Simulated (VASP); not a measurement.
# ZrB2 (P6/mmm) in VASP: a series of runs, part 2 of 2

VASP 6.6.1. Earlier steps stand in the parts before.

## 4. Electric field gradients, LDA (equal xx and yy strain of +2 %)

The input, INCAR:

```
SYSTEM = ZrB2
PREC = Accurate
ENCUT = 420
EDIFF = 1E-8
ISMEAR = -1
SIGMA = 0.05
LREAL = .FALSE.
LASPH = .TRUE.
NELM = 120
ALGO = Normal
ISIF = 2
LWAVE = .FALSE.
LCHARG = .FALSE.
LEFG = .TRUE.
NBANDS = 16
GGA_COMPAT = .FALSE.
```

The input, KPOINTS:

```
regular mesh
0
G
  12 12 9
  0 0 0
```

The input, POSCAR:

```
ZrB2
1.0
    3.2282998220      0.0000000000      0.0000000000
   -1.6141499111      2.7957896569      0.0000000000
    0.0000000000      0.0000000000      3.5200000000
Zr B
1 2
Direct
    0.0000000000      0.0000000000      0.0000000000
    0.3333333333      0.6666666667      0.5000000000
    0.6666666667      0.3333333333      0.5000000000
```

Potentials or basis: VASP PAW LDA potentials, release 64 (Zr_sv, B).

Started as:

```sh
$ cat potpaw_LDA.64/Zr_sv/POTCAR potpaw_LDA.64/B/POTCAR > POTCAR
$ mpirun -np 1 vasp_std > vasp.out
```

OUTCAR:

```text
SYSTEM = ZrB2
   PREC = Accurate
   ENCUT = 420
   EDIFF = 1E-8
   ISMEAR = -1
   LREAL = .FALSE.
   LASPH = .TRUE.
   NELM = 120
   ISIF = 2

 ion  position               nearest neighbor table
   1  0.000  0.000  0.000-   2 2.56   3 2.56   2 2.56   3 2.56   3 2.56   3 2.56   2 2.56   2 2.56
                             3 2.56   3 2.56   2 2.56   2 2.56
   2  0.333  0.667  0.500-   3 1.86   3 1.86   3 1.86   1 2.56   1 2.56   1 2.56   1 2.56   1 2.56
                             1 2.56
   3  0.667  0.333  0.500-   2 1.86   2 1.86   2 1.86   1 2.56   1 2.56   1 2.56   1 2.56   1 2.56
                             1 2.56

  LATTYP: Found a hexagonal cell.
 ALAT       =     3.2282998220
 C/A-ratio  =     1.0903572140

  Lattice vectors:

 A1 = (   3.2282998220,   0.0000000000,   0.0000000000)
 A2 = (  -1.6141499111,   2.7957896569,   0.0000000000)
 A3 = (   0.0000000000,   0.0000000000,   3.5200000000)

Analysis of symmetry for initial positions (statically):
=====================================================================
 Subroutine PRICEL returns:
 Original cell was already a primitive cell.

 Routine SETGRP: Setting up the symmetry group for a
 hexagonal supercell.

 Subroutine GETGRP returns: Found 24 space group operations
 (whereof 24 operations were pure point group operations)
 out of a pool of 24 trial point group operations.

The static configuration has the point symmetry D_6h.

Analysis of symmetry for dynamics (positions and initial velocities):
=====================================================================
 Subroutine PRICEL returns:
 Original cell was already a primitive cell.

 Routine SETGRP: Setting up the symmetry group for a
 hexagonal supercell.
[... 166 lines left out ...]
      3     -16.1575      2.00000
      4     -16.1575      2.00000
      5      -2.2836      2.00000
      6       7.3954      2.00000
[... 433 lines left out ...]
      3     -16.5570      2.00000
      4     -16.2932      2.00000
      5      -0.2934      2.00000
      6       3.7557      2.00000
[... 8 lines left out ...]
     15      17.4624      0.00000
     16      20.2533      0.00000

 [... further k-points ...]
[... 5 lines left out ...]
  --------------------------------------------------------------------------------------
  -------------------------------------------------------------------------------------
  Total       -3.6391622     -3.6391622     -1.9940727      0.0000000      0.0000000     -0.0000000
  in kB     -183.5232009   -183.5232009   -100.5612255      0.0000000      0.0000000     -0.0000000
  external PRESSURE =    -155.8692091 kB  Pullay stress =       0.0000000 kB

 VOLUME and BASIS-vectors are now :
 -----------------------------------------------------------------------------
  energy-cutoff  :      420.00
  volume of cell :       31.77
      direct lattice vectors                 reciprocal lattice vectors
     3.228299822  0.000000000  0.000000000     0.309760572  0.178840350  0.000000000
    -1.614149911  2.795789657  0.000000000     0.000000000  0.357680699  0.000000000
     0.000000000  0.000000000  3.520000000     0.000000000  0.000000000  0.284090909

 POSITION                                       TOTAL-FORCE (eV/Angst)
 -----------------------------------------------------------------------------------
      0.00000      0.00000      0.00000         0.000000      0.000000      0.000000
     -0.00000      1.86386      1.76000        -0.000000     -0.000000     -0.000000
      1.61415      0.93193      1.76000         0.000000      0.000000      0.000000
 -----------------------------------------------------------------------------------
    total drift:                               -0.000000      0.000000      0.000000

  FREE ENERGIE OF THE ION-ELECTRON SYSTEM (eV)
  ---------------------------------------------------
  free  energy   TOTEN  =       -27.3680856692 eV

  energy  without entropy=      -27.3658246002  energy(sigma->0) =      -27.36695513

 Electric field gradients (V/A^2)
---------------------------------------------------------------------
 ion       V_xx      V_yy      V_zz      V_xy      V_xz      V_yz
---------------------------------------------------------------------
   1     -20.466   -20.466    40.933     0.000    -0.000     0.000
   2      -0.336    -0.336     0.672    -0.000     0.000    -0.000
   3      -0.336    -0.336     0.672    -0.000     0.000     0.000
---------------------------------------------------------------------

 Electric field gradients after diagonalization (V/A^2)
 (convention: |V_zz| > |V_xx| > |V_yy|)
----------------------------------------------------------------------
 ion       V_xx      V_yy      V_zz     asymmetry (V_yy - V_xx)/ V_zz
----------------------------------------------------------------------
   1     -20.466   -20.466    40.933       0.000
   2      -0.336    -0.336     0.672       0.000
   3      -0.336    -0.336     0.672       0.000
----------------------------------------------------------------------

           NMR quadrupolar parameters

 Cq : quadrupolar parameter    Cq=e*Q*V_zz/h
 eta: asymmetry parameters     (V_yy - V_xx)/ V_zz
 Q  : nuclear electric quadrupole moment in mb (millibarn)
----------------------------------------------------------------------
 ion       Cq(MHz)       eta       Q (mb)
----------------------------------------------------------------------
   1       0.099       0.000       1.000
   2       0.002       0.000       1.000
   3       0.002       0.000       1.000
----------------------------------------------------------------------
```

OSZICAR:

```text
N       E                     dE             d eps       ncg     rms          rms(c)
DAV:   1     0.828161246862E+02    0.82816E+02   -0.85663E+03  3048   0.954E+02
DAV:   2    -0.267536036196E+02   -0.10957E+03   -0.10557E+03  4048   0.261E+02
DAV:   3    -0.299549514013E+02   -0.32013E+01   -0.31912E+01  4488   0.388E+01
DAV:   4    -0.300093432877E+02   -0.54392E-01   -0.54384E-01  3848   0.458E+00
DAV:   5    -0.300106692059E+02   -0.13259E-02   -0.13259E-02  4472   0.509E-01    0.204E+01
DAV:   6    -0.274227692079E+02    0.25879E+01   -0.59136E+00  3952   0.157E+01    0.802E+00
DAV:   7    -0.273739224565E+02    0.48847E-01   -0.59177E-01  4200   0.463E+00    0.304E+00
DAV:   8    -0.273727065774E+02    0.12159E-02   -0.94682E-02  3704   0.242E+00    0.379E-01
DAV:   9    -0.273683618774E+02    0.43447E-02   -0.20814E-02  3816   0.105E+00    0.174E-01
DAV:  10    -0.273680817173E+02    0.28016E-03   -0.14494E-03  3664   0.330E-01    0.392E-02
DAV:  11    -0.273680870345E+02   -0.53172E-05   -0.54277E-05  4120   0.660E-02    0.892E-03
DAV:  12    -0.273680858932E+02    0.11414E-05   -0.26080E-06  3792   0.128E-02    0.593E-03
DAV:  13    -0.273680856611E+02    0.23204E-06   -0.51040E-07  4760   0.585E-03    0.131E-03
DAV:  14    -0.273680856692E+02   -0.81081E-08   -0.22308E-08  3232   0.135E-03
   1 F= -.27368086E+02 E0= -.27366955E+02  d E =-.226107E-02
```

stdout:

```text
POSCAR found type information on POSCAR ZrB
 POSCAR found :  2 types and       3 ions
 scaLAPACK will be used
 LDA part: xc-table for (Slater(with rela. corr.)+CA(PZ))
 , standard interpolation
 POSCAR, INCAR and KPOINTS ok, starting setup
 FFT: planning ... GRIDC
 FFT: planning ... GRID_SOFT
 FFT: planning ... GRID
 WAVECAR not read
 entering main loop
ion   1

ion   2

ion   3
```

Wall time 28 s (1 thread of Intel Xeon 8481C, shared host); peak memory 0.15 GiB.

What came out:

- Free energy: -27.3681 eV
- Pressure: -15.6 GPa
- Band gap on the k mesh: zero (bands 9 and 10 overlap by 0.98 eV)
- Largest electric field gradient by atom: Zr +40.9; B +0.7 V/Å²

Stress tensor (GPa, compression positive):
```
-18.35   0.00   0.00
  0.00 -18.35   0.00
  0.00   0.00 -10.06
```

Levels at points of the mesh, in eV from the Fermi level:
```tsv
k point	band 6	band 7	band 8	band 9	band 10	band 11	band 12	band 13
(0.00, 0.00, 0.00)	-2.77	-2.77	-2.53	-2.20	3.15	3.15	4.08	4.08
(0.50, 0.00, 0.00)	-8.39	-3.70	-3.10	-2.68	2.15	2.19	4.48	4.69
```

Electric field gradients, principal values (V/Å²):
```csv
atom,least,middle,greatest (by size)
1 Zr,-20.466,-20.466,40.933
2 B,-0.336,-0.336,0.672
3 B,-0.336,-0.336,0.672
```

Caveat: the cell differs from its parent crystal (equal xx and yy strain of +2 %); the stress differs along the axes, from -18 to -10 GPa; without QUAD_EFG the Cq values of the log hold for a quadrupole moment of 1 mb, not for the nuclei.

## 5. Summary

| cell | gap on the mesh (eV) | pressure (GPa) |
| --- | --- | --- |
| a = 3.165, b = 3.165, c = 3.485 Å, angles 90.0, 90.0, 120.0°, 3 atoms | none | -4.5 |
| a = 3.165, b = 3.165, c = 3.555 Å, angles 90.0, 90.0, 120.0°, 3 atoms | none | -8.9 |
| a = 3.228, b = 3.228, c = 3.520 Å, angles 90.0, 90.0, 120.0°, 3 atoms | none | -15.6 |

Alike in all rows: task electric field gradients; level LDA; potentials or basis VASP PAW LDA potentials, release 64 (Zr_sv, B); no spin polarisation; k mesh 12 × 12 × 9; cutoff (eV) 420; smearing fermi-dirac 0.05 eV.

Caveats: the cell stands under tension (at least some runs); the stress differs along the axes, from -18 to -10 GPa (at least some runs).

Absolute energies hang on the potentials; compare differences alone.
